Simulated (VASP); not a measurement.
# Os in VASP: notebook, part 2 of 2

VASP 6.6.1. The steps go on from the part before.

**3. Electric field gradients, PBEsol (equal xy, yz and zx shear strains of +1 %)**

INCAR

```
PREC = Accurate
ENCUT = 520
EDIFF = 1E-8
ISMEAR = -1
SIGMA = 0.05
LREAL = F
LASPH = T
NELM = 120
ALGO = Normal
ISIF = 2
LWAVE = F
LCHARG = F
GGA = PS
LEFG = T
NBANDS = 10
GGA_COMPAT = F
```

KPOINTS

```
regular mesh
0
Gamma
  14 14 14
```

POSCAR

```
Os
1.0
    0.0194500000      1.9547250000      1.9547250000
    1.9547250000      0.0194500000      1.9547250000
    1.9547250000      1.9547250000      0.0194500000
Os
1
Direct
    0.0000000000      0.0000000000      0.0000000000
```

Potentials or basis: VASP PAW PBE potentials, release 64 (Os).

Started as:

```console
$ cat potpaw_PBE.64/Os/POTCAR > POTCAR
$ mpirun -np 1 vasp_std > vasp.out
```

OUTCAR:

```text
PREC = Accurate
   ENCUT = 520
   EDIFF = 1E-8
   ISMEAR = -1
   LREAL = F
   LASPH = T
   NELM = 120
   ISIF = 2
   GGA = PS

 ion  position               nearest neighbor table
   1  0.000  0.000  0.000-

  LATTYP: Found a trigonal (rhomboedric) cell.
 ALAT       =     2.7644670289
 COS(alpha) =     0.5099250056

  Lattice vectors:

 A1 = (   0.0194500000,   1.9547250000,   1.9547250000)
 A2 = (   1.9547250000,   0.0194500000,   1.9547250000)
 A3 = (   1.9547250000,   1.9547250000,   0.0194500000)

Analysis of symmetry for initial positions (statically):
=====================================================================
 Subroutine PRICEL returns:
 Original cell was already a primitive cell.

 Routine SETGRP: Setting up the symmetry group for a
 trigonal (rhombohedral) supercell.

 Subroutine GETGRP returns: Found 12 space group operations
 (whereof 12 operations were pure point group operations)
 out of a pool of 12 trial point group operations.

The static configuration has the point symmetry D_3d.

Analysis of symmetry for dynamics (positions and initial velocities):
=====================================================================
 Subroutine PRICEL returns:
 Original cell was already a primitive cell.

 Routine SETGRP: Setting up the symmetry group for a
 trigonal (rhombohedral) supercell.

 Subroutine GETGRP returns: Found 12 space group operations
 (whereof 12 operations were pure point group operations)
 out of a pool of 12 trial point group operations.

[... 156 lines left out ...]
      2       5.4746      2.00000
      3       5.7191      2.00000
      4       5.7191      2.00000
      5       8.4780      0.33690
      6       8.4780      0.33690
      7      22.7352      0.00000
      8      27.9364      0.00000
      9      28.3927      0.00000
     10      28.3927      0.00000
[... 287 lines left out ...]
 k-point    24 :       0.2857    0.1429   -0.0000
  band No.  band energies     occupation
      1       0.7813      2.00000
      2       4.1835      2.00000
      3       5.9974      2.00000
      4       6.7364      2.00000
      5       8.1808      1.97448
      6       9.4540      0.00000
      7      23.6982      0.00000
      8      26.6843      0.00000
      9      28.6020      0.00000
     10      29.6628      0.00000

 [... further k-points ...]

------------------------ aborting loop because EDIFF is reached ----------------------------------------

  FORCE on cell =-STRESS in cart. coord.  units (eV):
  Direction    XX          YY          ZZ          XY          YZ          ZX
  --------------------------------------------------------------------------------------
  -------------------------------------------------------------------------------------
  Total       -1.8218980     -1.8218980     -1.8218980     -0.2299880     -0.2299880     -0.2299880
  in kB     -198.3710470   -198.3710470   -198.3710470    -25.0414413    -25.0414413    -25.0414413
  external PRESSURE =    -198.3710470 kB  Pullay stress =       0.0000000 kB

 VOLUME and BASIS-vectors are now :
 -----------------------------------------------------------------------------
  energy-cutoff  :      520.00
  volume of cell :       14.71
      direct lattice vectors                 reciprocal lattice vectors
     0.019450000  1.954725000  1.954725000    -0.259640231  0.257082199  0.257082199
     1.954725000  0.019450000  1.954725000     0.257082199 -0.259640231  0.257082199
     1.954725000  1.954725000  0.019450000     0.257082199  0.257082199 -0.259640231

 POSITION                                       TOTAL-FORCE (eV/Angst)
 -----------------------------------------------------------------------------------
      0.00000      0.00000      0.00000         0.000000      0.000000     -0.000000
 -----------------------------------------------------------------------------------
    total drift:                               -0.000000      0.000000      0.000000

  FREE ENERGIE OF THE ION-ELECTRON SYSTEM (eV)
  ---------------------------------------------------
  free  energy   TOTEN  =       -12.0443667532 eV

  energy  without entropy=      -12.0342018900  energy(sigma->0) =      -12.03928432

 Electric field gradients (V/A^2)
---------------------------------------------------------------------
 ion       V_xx      V_yy      V_zz      V_xy      V_xz      V_yz
---------------------------------------------------------------------
   1      -0.000    -0.000    -0.000    16.065    16.065    16.065
---------------------------------------------------------------------

 Electric field gradients after diagonalization (V/A^2)
 (convention: |V_zz| > |V_xx| > |V_yy|)
----------------------------------------------------------------------
 ion       V_xx      V_yy      V_zz     asymmetry (V_yy - V_xx)/ V_zz
----------------------------------------------------------------------
   1     -16.065   -16.065    32.129       0.000
----------------------------------------------------------------------

           NMR quadrupolar parameters

 Cq : quadrupolar parameter    Cq=e*Q*V_zz/h
 eta: asymmetry parameters     (V_yy - V_xx)/ V_zz
 Q  : nuclear electric quadrupole moment in mb (millibarn)
----------------------------------------------------------------------
 ion       Cq(MHz)       eta       Q (mb)
----------------------------------------------------------------------
   1       0.078       0.000       1.000
----------------------------------------------------------------------
```

OSZICAR:

```text
N       E                     dE             d eps       ncg     rms          rms(c)
DAV:   1     0.343786351916E+02    0.34379E+02   -0.41847E+03  5904   0.740E+02
DAV:   2    -0.117546285040E+02   -0.46133E+02   -0.43167E+02  5922   0.198E+02
DAV:   3    -0.128412845860E+02   -0.10867E+01   -0.10763E+01  6846   0.281E+01
DAV:   4    -0.128440834741E+02   -0.27989E-02   -0.27984E-02  6244   0.156E+00
DAV:   5    -0.128440930989E+02   -0.96247E-05   -0.96245E-05  6374   0.854E-02    0.153E+01
DAV:   6    -0.122115620618E+02    0.63253E+00   -0.77780E-01  6776   0.695E+00    0.642E+00
DAV:   7    -0.120491882871E+02    0.16237E+00   -0.46509E-01  7084   0.510E+00    0.356E-01
DAV:   8    -0.120460204901E+02    0.31678E-02   -0.20758E-03  5996   0.365E-01    0.244E-01
DAV:   9    -0.120443695257E+02    0.16510E-02   -0.78533E-04  6282   0.301E-01    0.281E-02
DAV:  10    -0.120443697613E+02   -0.23564E-06   -0.88746E-06  6318   0.219E-02    0.996E-03
DAV:  11    -0.120443668238E+02    0.29376E-05   -0.79648E-07  6222   0.130E-02    0.150E-03
DAV:  12    -0.120443667534E+02    0.70337E-07   -0.86457E-09  4524   0.873E-04    0.316E-04
DAV:  13    -0.120443667532E+02    0.17781E-09   -0.48548E-10  3138   0.229E-04
   1 F= -.12044367E+02 E0= -.12039284E+02  d E =-.101649E-01
```

stdout:

```text
POSCAR found type information on POSCAR Os
 POSCAR found :  1 types and       1 ions
 scaLAPACK will be used
 -----------------------------------------------------------------------------
|                                                                             |
|                                                                             |
|     You enforced a specific xc type in the INCAR file but a different       |
|     I HOPE YOU KNOW WHAT YOU ARE DOING!                                     |
|                                                                             |
 -----------------------------------------------------------------------------

 LDA part: xc-table for (Slater+PW92), standard interpolation
 POSCAR, INCAR and KPOINTS ok, starting setup
 FFT: planning ... GRIDC
 FFT: planning ... GRID_SOFT
 FFT: planning ... GRID
 WAVECAR not read
 entering main loop
ion   1
```

Wall time 26 s (1 thread of Intel Xeon 8481C, shared host); peak memory 0.18 GiB.

What came out:

* Free energy: -12.0444 eV
* Pressure: -19.8 GPa
* Band gap on the k mesh: zero (bands 4 and 5 overlap by 3.41 eV)
* Largest electric field gradient by atom: Os +32.1 V/Å²

Electric field gradients, principal values (V/Å²):
```tsv
atom	least	middle	greatest (by size)
1 Os	-16.065	-16.065	32.129
```

Caveat: the cell differs from its parent crystal (equal xy, yz and zx shear strains of +1 %); the cell stands under tension; without QUAD_EFG the Cq values of the log hold for a quadrupole moment of 1 mb, not for the nuclei; the PAW data sets were made with another functional, which shifts forces and pressure a little; spin-orbit coupling is left out, which moves the levels of the heavy elements.

**4. Electric field gradients, PBEsol (equal xy, yz and zx shear strains of +3 %)**

INCAR is that of step 3.

KPOINTS

```
Automatic mesh
0
Gamma
  14 14 14
```

POSCAR

```
Os
1.0
    0.0583500000      1.9741750000      1.9741750000
    1.9741750000      0.0583500000      1.9741750000
    1.9741750000      1.9741750000      0.0583500000
Os
1
Direct
    0.0000000000      0.0000000000      0.0000000000
```

Potentials or basis: VASP PAW PBE potentials, release 64 (Os).

Started as:

```console
$ cat potpaw_PBE.64/Os/POTCAR > POTCAR
$ mpirun -np 1 vasp_std > vasp.out
```

OUTCAR:

```text
PREC = Accurate
   ENCUT = 520
   EDIFF = 1E-8
   ISMEAR = -1
   LREAL = F
   LASPH = T
   NELM = 120
   ISIF = 2
   GGA = PS

 ion  position               nearest neighbor table
   1  0.000  0.000  0.000-

  LATTYP: Found a trigonal (rhomboedric) cell.
 ALAT       =     2.7925147419
 COS(alpha) =     0.5293254421

  Lattice vectors:

 A1 = (   0.0583500000,   1.9741750000,   1.9741750000)
 A2 = (   1.9741750000,   0.0583500000,   1.9741750000)
 A3 = (   1.9741750000,   1.9741750000,   0.0583500000)

Analysis of symmetry for initial positions (statically):
=====================================================================
 Subroutine PRICEL returns:
 Original cell was already a primitive cell.

[... 495 lines left out ...]
  in kB     -187.8402898   -187.8402898   -187.8402898    -77.3724166    -77.3724166    -77.3724166
  external PRESSURE =    -187.8402898 kB  Pullay stress =       0.0000000 kB

 VOLUME and BASIS-vectors are now :
 -----------------------------------------------------------------------------
  energy-cutoff  :      520.00
  volume of cell :       14.71
      direct lattice vectors                 reciprocal lattice vectors
     0.058350000  1.974175000  1.974175000    -0.264784912  0.257183431  0.257183431
     1.974175000  0.058350000  1.974175000     0.257183431 -0.264784912  0.257183431
     1.974175000  1.974175000  0.058350000     0.257183431  0.257183431 -0.264784912

 POSITION                                       TOTAL-FORCE (eV/Angst)
 -----------------------------------------------------------------------------------
      0.00000      0.00000      0.00000         0.000000      0.000000     -0.000000
 -----------------------------------------------------------------------------------
    total drift:                               -0.000000      0.000000     -0.000000

  FREE ENERGIE OF THE ION-ELECTRON SYSTEM (eV)
  ---------------------------------------------------
  free  energy   TOTEN  =       -12.0175661294 eV

  energy  without entropy=      -12.0083991880  energy(sigma->0) =      -12.01298266

 Electric field gradients (V/A^2)
---------------------------------------------------------------------
 ion       V_xx      V_yy      V_zz      V_xy      V_xz      V_yz
---------------------------------------------------------------------
   1      -0.000     0.000     0.000    47.739    47.739    47.739
---------------------------------------------------------------------

 Electric field gradients after diagonalization (V/A^2)
 (convention: |V_zz| > |V_xx| > |V_yy|)
----------------------------------------------------------------------
 ion       V_xx      V_yy      V_zz     asymmetry (V_yy - V_xx)/ V_zz
----------------------------------------------------------------------
   1     -47.739   -47.739    95.479       0.000
----------------------------------------------------------------------

           NMR quadrupolar parameters

 Cq : quadrupolar parameter    Cq=e*Q*V_zz/h
 eta: asymmetry parameters     (V_yy - V_xx)/ V_zz
 Q  : nuclear electric quadrupole moment in mb (millibarn)
----------------------------------------------------------------------
 ion       Cq(MHz)       eta       Q (mb)
----------------------------------------------------------------------
   1       0.231       0.000       1.000
----------------------------------------------------------------------
```

It took 20 s on 1 thread of Intel Xeon 8481C, shared host; peak memory 0.18 GiB.

Results:

```
Free energy                             : -12.0176 eV
Pressure                                : -18.8 GPa
Band gap on the k mesh                  : zero (bands 4 and 5 overlap by 3.55 eV)
Largest electric field gradient by atom : Os +95.5 V/Å²
```

Electric field gradients, principal values (V/Å²):
```tsv
atom	least	middle	greatest (by size)
1 Os	-47.739	-47.739	95.479
```

Caveat: the cell differs from its parent crystal (equal xy, yz and zx shear strains of +3 %); the cell stands under tension; without QUAD_EFG the Cq values of the log hold for a quadrupole moment of 1 mb, not for the nuclei; the PAW data sets were made with another functional, which shifts forces and pressure a little; spin-orbit coupling is left out, which moves the levels of the heavy elements.

**5. Overview**

```csv
cell,gap on the mesh (eV),pressure (GPa)
"a = 2.792, b = 2.792, c = 2.751 Å, angles 60.5, 60.5, 59.0°, 1 atom",none,-28.9
"a = 2.764 Å, angles 59.3°, 1 atom",none,-19.8
"a = 2.793 Å, angles 58.0°, 1 atom",none,-18.8
```

Alike in all rows: task electric field gradients; level PBEsol; potentials or basis VASP PAW PBE potentials, release 64 (Os); no spin polarisation; k mesh 14 × 14 × 14; cutoff (eV) 520; smearing fermi-dirac 0.05 eV.

Caveats: the PAW data sets were made with another functional, which shifts forces and pressure a little; spin-orbit coupling is left out, which moves the levels of the heavy elements; the cell stands under tension (at least some runs); the stress differs along the axes, from -34 to -26 GPa (at least some runs).

Absolute energies hang on the potentials; compare differences alone.
